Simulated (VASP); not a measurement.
Wanted: the native input for a VASP 6.6.1 run.

| Quantity | Value |
| --- | --- |
| Task | single point |
| Functional | PBE |
| Dispersion | D3(BJ) |
| Potentials or basis | VASP PAW PBE potentials, release 64 (Ti_sv, O) |
| Cutoff | 520 eV |
| k mesh | 12 × 12 × 12 |
| Occupations | gaussian, width 0.05 eV |
| Spin | no spin polarisation |
| Hubbard terms | Ti d U = 4.0 eV |
| Dipole correction | no |
| Further INCAR settings | ALGO = Normal; EDIFF = 1e-06; NBANDS = 19 |

The structure of TiO2 lies in POSCAR:

```
TiO2
1.0
    1.5543118932      0.8973823899      4.2170554079
   -1.5543118932      0.8973823899      4.2170554079
    0.0000000000     -1.7947647799      4.2170554079
Ti O
1 2
Direct
    0.0000000000      0.0000000000      0.0000000000
    0.6017580785      0.6017580785      0.6017580785
    0.3982419215      0.3982419215      0.3982419215
```

These files were run (other wordings do the same):

INCAR

```
SYSTEM = TiO2
  PREC = Accurate
  ENCUT = 520
  EDIFF = 1E-6
  ISMEAR = 0
  SIGMA = 0.05
  LREAL = .False.
  LASPH = .True.
  NELM = 150
  ALGO = Normal
  ISIF = 2
  LWAVE = .False.
  LCHARG = .False.
  LMAXMIX = 4
  LDAU = .True.
  LDAUTYPE = 2
  LDAUL = 2 -1
  LDAUU = 4 0
  LDAUJ = 0 0
  LDAUPRINT = 1
  GGA = PE
  IVDW = 12
  NBANDS = 19
```

KPOINTS

```
Automatic mesh
0
Gamma
  12 12 12
  0 0 0
```

Potentials or basis: VASP PAW PBE potentials, release 64 (Ti_sv, O).

Run with:

```sh
$ cat potpaw_PBE.64/Ti_sv/POTCAR potpaw_PBE.64/O/POTCAR > POTCAR
$ mpirun -np 1 vasp_std > vasp.out
```

Results of the run:

| Item | Value |
| --- | --- |
| Pressure | 7.7 GPa |
| Largest force | 1.585 eV/Å |
| Band gap on the k mesh | 2.47 eV (least direct gap 2.88 eV) |
| Dispersion energy per atom | -0.214 eV |

Caveat: the stress differs along the axes, from 1 to 21 GPa; forces of over 1 eV/Å act on the atoms, so gaps and moduli don't describe the material at rest.

Wall time 4 min on 1 thread of Intel(R) Xeon(R) 6975P-C (Granite Rapids) (shared host), peak memory 0.29 GiB.
